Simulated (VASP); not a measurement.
# BiP in VASP: single point with PBE0

Aim: the single point of BiP with PBE0.

Everything below comes from runs of VASP 6.6.1. Logs are shortened: lines on timing, memory, paths and dates and some standing lists are left out, and cuts for length are marked.

## 1. The cell of the first run

The cell holds a slab with vacuum, 4 atoms: a = 4.554 Å, b = 3.999 Å, c = 29.754 Å, α = 90.00°, β = 90.00°, γ = 90.00°.

## 2. Single point, PBE0

Input file POSCAR:

```
BiP
1.0
    4.5536308591      0.0000000000      0.0000000000
    0.0000000000      3.9988694214      0.0000000000
    0.0000000000      0.0000000000     29.7541788016
P Bi
2 2
Direct
    0.0260878696      0.0000000000      0.3557345572
    0.9739121304      0.0000000000      0.2828312096
    0.4139727092      0.5000000000      0.3689318542
    0.5860272908      0.5000000000      0.2696339125
```

Input file INCAR.step1:

```
PREC = Accurate ; ENCUT = 400
EDIFF = 1E-5 ; ISMEAR = 0
SIGMA = 0.01 ; LREAL = False
LASPH = True ; NELM = 120
ALGO = Normal ; ISIF = 2
LWAVE = True ; LDIPOL = True
IDIPOL = 3 ; DIPOL = 0.5 0.5 0.319
GGA = PE ; NBANDS = 28
GGA_COMPAT = False ; NELMDL = -8
```

Input file INCAR.step2:

```
PREC = Accurate ; ENCUT = 400
EDIFF = 1E-6 ; ISMEAR = 0
SIGMA = 0.01 ; LREAL = False
LASPH = True ; NELM = 120
ALGO = Normal ; ISIF = 2
LWAVE = False ; LCHARG = True
LDIPOL = True ; IDIPOL = 3
DIPOL = 0.5 0.5 0.319 ; GGA = PE
LHFCALC = True ; AEXX = 0.25
PRECFOCK = Normal ; LELF = True
LVHAR = True ; LVACPOTAV = True
ISTART = 1 ; NBANDS = 28
GGA_COMPAT = False
```

Input file KPOINTS:

```
regular mesh
0
Gamma
  4 4 1
```

Potentials or basis: VASP PAW PBE potentials, release 64 (P, Bi_d).

The run is started by

```
$ cat potpaw_PBE.64/P/POTCAR potpaw_PBE.64/Bi_d/POTCAR > POTCAR
$ cp INCAR.step1 INCAR
$ mpirun -np 1 vasp_std > vasp.out
$ cp INCAR.step2 INCAR
$ mpirun -np 1 vasp_std > vasp.out
```

OUTCAR:

```text
PREC = Accurate
   ENCUT = 400
   EDIFF = 1E-6
   ISMEAR = 0
   LREAL = False
   LASPH = True
   NELM = 120
   ISIF = 2
   GGA = PE
   LHFCALC = True
   AEXX = 0.25
   PRECFOCK = Normal
   ISTART = 1

 ion  position               nearest neighbor table
   1  0.026  0.000  0.356-   2 2.18   3 2.70   3 2.70
   2  0.974  0.000  0.283-   1 2.18   4 2.70   4 2.70
   3  0.414  0.500  0.369-   1 2.70   1 2.70   4 3.06
   4  0.586  0.500  0.270-   2 2.70   2 2.70   3 3.06

  LATTYP: Found a simple orthorhombic cell.
 ALAT       =     3.9988694214
 B/A-ratio  =     1.1387295706
 C/A-ratio  =     7.4406477597

  Lattice vectors:

 A1 = (   0.0000000000,  -3.9988694214,   0.0000000000)
 A2 = (   4.5536308591,   0.0000000000,   0.0000000000)
 A3 = (   0.0000000000,   0.0000000000,  29.7541788016)

Analysis of symmetry for initial positions (statically):
=====================================================================
 Subroutine PRICEL returns:
 Original cell was already a primitive cell.

 Routine SETGRP: Setting up the symmetry group for a
 simple orthorhombic supercell.

 Subroutine GETGRP returns: Found  4 space group operations
 (whereof  2 operations were pure point group operations)
 out of a pool of  8 trial point group operations.

The static configuration has the point symmetry C_1h.
 The point group associated with its full space group is C_2h.

Analysis of symmetry for dynamics (positions and initial velocities):
=====================================================================
 Subroutine PRICEL returns:
 Original cell was already a primitive cell.

 Routine SETGRP: Setting up the symmetry group for a
 simple orthorhombic supercell.

 Subroutine GETGRP returns: Found  4 space group operations
 (whereof  2 operations were pure point group operations)
 out of a pool of  8 trial point group operations.

The dynamic configuration has the point symmetry C_1h.
 The point group associated with its full space group is C_2h.

 Subroutine INISYM returns: Found  4 space group operations
 (whereof  2 operations are pure point group operations),
 and found     1 'primitive' translations

----------------------------------------------------------------------------------------

                                     Primitive cell

  volume of cell :     541.8050

  direct lattice vectors                    reciprocal lattice vectors
     4.553630859  0.000000000  0.000000000     0.219604977  0.000000000  0.000000000
     0.000000000  3.998869421  0.000000000     0.000000000  0.250070681  0.000000000
     0.000000000  0.000000000 29.754178802     0.000000000  0.000000000  0.033608725

  length of vectors
     4.553630859  3.998869421 29.754178802     0.219604977  0.250070681  0.033608725

  position of ions in fractional coordinates (direct lattice)
     0.026087870  0.000000000  0.355734557
     0.973912130  0.000000000  0.282831210
     0.413972709  0.500000000  0.368931854
     0.586027291  0.500000000  0.269633912

  ion indices of the primitive-cell ions
   primitive index   ion index
                 1           1
                 2           2
                 3           3
                 4           4

----------------------------------------------------------------------------------------

 KPOINTS: regular mesh

Automatic generation of k-mesh.
 Grid dimensions read from file:
 generate k-points for:    4    4    1

 Generating k-lattice:

  Cartesian coordinates                     Fractional coordinates (reciprocal lattice)
     0.054901244  0.000000000  0.000000000     0.250000000  0.000000000  0.000000000
     0.000000000  0.062517670  0.000000000     0.000000000  0.250000000  0.000000000
     0.000000000  0.000000000  0.033608725     0.000000000  0.000000000  1.000000000

  Length of vectors
     0.054901244  0.062517670  0.033608725

  Shift w.r.t. Gamma in fractional coordinates (k-lattice)
     0.000000000  0.000000000  0.000000000

 Subroutine IBZKPT returns following result:
 ===========================================

 Found      9 irreducible k-points:

 Following reciprocal coordinates:
            Coordinates               Weight
  0.000000  0.000000  0.000000      1.000000
  0.250000  0.000000  0.000000      2.000000
  0.500000  0.000000  0.000000      1.000000
  0.000000  0.250000  0.000000      2.000000
  0.250000  0.250000  0.000000      4.000000
  0.500000  0.250000  0.000000      2.000000
  0.000000  0.500000  0.000000      1.000000
  0.250000  0.500000  0.000000      2.000000
  0.500000  0.500000  0.000000      1.000000
   k-points           NKPTS =      9   k-points in BZ     NKDIM =     16   number of bands    NBANDS=     28
   number of dos      NEDOS =    301   number of ions     NIONS =      4
   total plane-waves  NPLWV = 164640
   dimension x,y,z NGX =    30 NGY =   28 NGZ =  196
   dimension x,y,z NGXF=    60 NGYF=   56 NGZF=  392
   ions per type =               2   2
   NGX,Y,Z   is equivalent  to a cutoff of  10.95, 11.64, 10.95 a.u.
   NGXF,Y,Z  is equivalent  to a cutoff of  21.91, 23.28, 21.90 a.u.
 SYSTEM =  unknown system
   PREC   = accura    normal or accurate (medium, high low for compatibility)
   ISTART =      1    job   : 0-new  1-cont  2-samecut
   ICHARG =      0    charge: 1-file 2-atom 10-const
   ISPIN  =      1    spin polarized calculation?
   LNONCOLLINEAR =      F non collinear calculations
   LSORBIT =      F    spin-orbit coupling
   LASPH  =      T    aspherical Exc in radial PAW
   ENCUT  =  400.0 eV  29.40 Ry    5.42 a.u.   7.43  6.52 48.52*2*pi/ulx,y,z
   NELM   =    120;   NELMIN=  2; NELMDL=  0     # of ELM steps
   EDIFF  = 0.1E-05   stopping-criterion for ELM
   LREAL  =      F    real-space projection
   EDIFFG = 0.1E-04   stopping-criterion for IOM
   NSW    =      0    number of steps for IOM
   IBRION =     -1    ionic relax: 0-MD 1-quasi-New 2-CG
   NFREE  =      0    steps in history (QN), initial steepest desc. (CG)
   ISIF   =      2    stress and relaxation
   ISYM   =      3    0-nonsym 1-usesym 2-fastsym
   POTIM  = 0.5000    time-step for ionic-motion
   TEBEG  =    0.0;   TEEND  =   0.0 temperature during run
   PSTRESS=    0.0 pullay stress
   NELECT =      40.0000    total number of electrons
   NUPDOWN=      -1.0000    fix difference up-down
   EMIN   =  10.00;   EMAX   =-10.00  energy-range for DOS
   EFERMI =   0.00;   METHOD = LEGACY
   ISMEAR =     0;   SIGMA  =   0.01  broadening in eV -4-tet -1-fermi 0-gaus
   EFERMI_NEDOS =   21; number of points for ismear=-14 and -15
   IALGO  =     38    algorithm
   IMIX   =      1    mixing-type and parameters
     AMIX     =   0.40;   BMIX     =  1.00
     AMIX_MAG =   1.60;   BMIX_MAG =  1.00
  volume/ion in A,a.u.               =     135.45       914.07
  Fermi-wavevector in a.u.,A,eV,Ry     =   0.686774  1.297815  6.417303  0.471658
  Thomas-Fermi vector in A             =   1.767099
   LORBIT       =      0    0 simple, 1 ext, 2 COOP (PROOUT), +10 PAW based schemes
   GGA     = PE    functional components
   LHFCALC =     T    Hartree Fock is set to
   PRECFOCK=normal    Normal, Fast or Accurate (Low or Medium for compatibility)
   ENCUT4O =  -1.0   cutoff for four orbital integrals eV
   NKREDX  =     1    reduce k-point grid by
   NKREDY  =     1    reduce k-point grid by
   NKREDZ  =     1    reduce k-point grid by
   AEXX    =    0.2500 exact exchange contribution
   HFSCREEN=    0.0000 screening length (either q_TF or 0.3 A-1)
   HFSCREENC=   0.0000 screening length for correlation (either q_TF or 0.3 A-1)
   ENCUTFOCK=  -1.0 apply spherical cutoff to Coloumb kernel
   IVDW    =     0    specifies the selected vdW correction
   LEPSILON=     F    determine dielectric tensor
   LRPA    =     F    only Hartree local field effects (RPA)
 non-spin polarized calculation
 Gauss-broadening in eV      SIGMA  =   0.01
  energy-cutoff  :      400.00
  volume of cell :      541.81
 maximum number of plane-waves:      9894
 NGX is ok and might be reduce to    30
  NGX = 24; NGY = 20; NGZ =150

 number of electron      40.0000008 magnetization

 dipolmoment           0.000000      0.000000     -0.000005 electrons x Angstroem

 Free energy of the ion-electron system (eV)
  ---------------------------------------------------
  ext. energy  EPLUGINS =         0.00000000
  ---------------------------------------------------
  free energy    TOTEN  =       -23.76691532 eV

  energy without entropy =      -23.76691532  energy(sigma->0) =      -23.76691532

 E-fermi :  -2.1577     XC(G=0):  -1.8920

 val. band max:       -2.2703257420   @ k =   0.5000   0.0000   0.0000
 cond. band min:      -0.9307132458   @ k =   0.0000   0.0000   0.0000
 fundamental gap:      1.3396124962
 Fermi energy:        -2.1577131328

 k-point     1 :       0.0000    0.0000    0.0000
  band No.  band energies     occupation
      1     -27.4121      2.00000
      2     -27.3182      2.00000
      3     -27.3122      2.00000
      4     -27.2992      2.00000
      5     -27.2873      2.00000
      6     -27.2543      2.00000
[... 20 lines left out ...]
     27       2.1366      0.00000
     28       2.6812      0.00000

 k-point     2 :       0.2500    0.0000    0.0000
  band No.  band energies     occupation
      1     -27.4116      2.00000
      2     -27.3194      2.00000
      3     -27.3100      2.00000
      4     -27.3016      2.00000
      5     -27.2828      2.00000
      6     -27.2545      2.00000
[... 20 lines left out ...]
     27       2.5742      0.00000
     28       2.7414      0.00000

 k-point     3 :       0.5000    0.0000    0.0000
  band No.  band energies     occupation
      1     -27.4110      2.00000
      2     -27.3206      2.00000
      3     -27.3079      2.00000
      4     -27.3040      2.00000
      5     -27.2781      2.00000
      6     -27.2548      2.00000
[... 151 lines left out ...]
      3     -27.3268      2.00000
      4     -27.2949      2.00000
      5     -27.2743      2.00000
      6     -27.2586      2.00000
[... 20 lines left out ...]
     27       3.4808      0.00000
     28       4.3134      0.00000

 k-point     9 :       0.5000    0.5000    0.0000
  band No.  band energies     occupation
      1     -27.3917      2.00000
      2     -27.3398      2.00000
      3     -27.3319      2.00000
      4     -27.2932      2.00000
      5     -27.2735      2.00000
      6     -27.2539      2.00000
[... 20 lines left out ...]
     27       4.5391      0.00000
     28       5.2903      0.00000

------------------------ aborting loop because EDIFF is reached ----------------------------------------

 vacuum level on the upper side and lower side of the slab       (xc-potential included)        -0.197        -0.196

  FORCE on cell =-STRESS in cart. coord.  units (eV):
  Direction    XX          YY          ZZ          XY          YZ          ZX
  --------------------------------------------------------------------------------------
  -------------------------------------------------------------------------------------
  Total       -0.8710211     -0.3934878     -1.2573111      0.0000000      0.0000000     -0.1783600
  in kB       -2.5757057     -1.1635870     -3.7180079      0.0000000      0.0000000     -0.5274301
  external PRESSURE =      -2.4857669 kB  Pullay stress =       0.0000000 kB

 VOLUME and BASIS-vectors are now :
 -----------------------------------------------------------------------------
  energy-cutoff  :      400.00
  volume of cell :      541.81
      direct lattice vectors                 reciprocal lattice vectors
     4.553630859  0.000000000  0.000000000     0.219604977  0.000000000  0.000000000
     0.000000000  3.998869421  0.000000000     0.000000000  0.250070681  0.000000000
     0.000000000  0.000000000 29.754178802     0.000000000  0.000000000  0.033608725

 POSITION                                       TOTAL-FORCE (eV/Angst)
 -----------------------------------------------------------------------------------
      0.11879      0.00000     10.58459         0.057323      0.000000     -0.120395
      4.43484      0.00000      8.41541        -0.057323      0.000000      0.120395
      1.88508      1.99943     10.97726        -0.101985      0.000000     -0.306548
      2.66855      1.99943      8.02274         0.101985      0.000000      0.306548
 -----------------------------------------------------------------------------------
    total drift:                                0.000006      0.000000     -0.000073

  FREE ENERGIE OF THE ION-ELECTRON SYSTEM (eV)
  ---------------------------------------------------
  free  energy   TOTEN  =       -23.7669153172 eV

  energy  without entropy=      -23.7669153172  energy(sigma->0) =      -23.76691532

 vacuum level on the upper side and lower side of the slab         2.030         2.030
```

Run time: 1.5 h. Hardware: 1 thread of Intel Xeon 8259CL, shared host; peak memory 0.52 GiB.

Results:

| Quantity | Value |
| --- | --- |
| Free energy | -23.7669 eV |
| Largest force | 0.323 eV/Å |
| Band gap on the k mesh | 1.34 eV (least direct gap 1.37 eV) |
| Ionisation potential of the upper face | 4.30 eV |

Forces in eV/Å, atoms in the order of the input:
```
P    0.057  0.000 -0.120
P   -0.057  0.000  0.120
Bi  -0.102  0.000 -0.307
Bi   0.102  0.000  0.307
```

Caveat: the PAW data sets were made with another functional, which shifts forces and pressure a little; spin-orbit coupling is left out, which moves the levels of the heavy elements.
